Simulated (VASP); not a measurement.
## MgSe: single point with PBEsol

The system is MgSe.

```
CELL_PARAMETERS angstrom
0.00000 2.99822 2.94143
2.99822 0.00000 2.94143
2.99822 2.99822 0.00000
ATOMIC_POSITIONS crystal
Mg 0.00000 0.00000 0.00000
Se 0.25000 0.25000 0.25000
```

This cell differs from its parent crystal: strained cell.

| Quantity | Value |
| --- | --- |
| Program | VASP 6.6.1 |
| Task | single point |
| Functional | PBEsol |
| Potentials or basis | VASP PAW PBE potentials, release 64 (Mg, Se) |
| Cutoff | 600 eV |
| k mesh | 6 × 6 × 6 |
| Occupations | gaussian, width 0.02 eV |
| Spin | no spin polarisation |

- Pressure: -0.5 GPa
- Band gap on the k mesh: 2.44 eV

Stress tensor (GPa, compression positive):
```
-0.61  0.00  0.00
 0.00 -0.61  0.00
 0.00  0.00 -0.30
```

Levels at points of the mesh, in eV from the valence-band top:
| k point | band 1 | band 2 | band 3 | band 4 | band 5 | band 6 | band 7 | band 8 | band 9 |
| --- | --- | --- | --- | --- | --- | --- | --- | --- | --- |
| (0.00, 0.00, 0.00) | -11.64 | -0.05 | -0.05 | 0.00 | 2.44 | 7.01 | 7.01 | 7.02 | 10.04 |
| (0.50, 0.00, 0.00) | -11.09 | -3.26 | -0.45 | -0.35 | 4.07 | 6.73 | 6.90 | 7.95 | 11.35 |
| (0.50, 0.50, 0.00) | -10.89 | -2.92 | -1.21 | -1.21 | 3.24 | 4.68 | 10.63 | 11.05 | 11.05 |
| (0.50, 0.00, 0.50) | -10.91 | -3.01 | -1.12 | -1.11 | 3.27 | 4.82 | 10.43 | 10.93 | 11.29 |

Run time: 40 s on 1 thread of AMD EPYC 7R43 64-Core Processor (Zen 3), on a shared host, peak memory 0.17 GiB.

Caveat: the cell differs from its parent crystal (strained cell); the PAW data sets were made with another functional, which shifts forces and pressure a little.
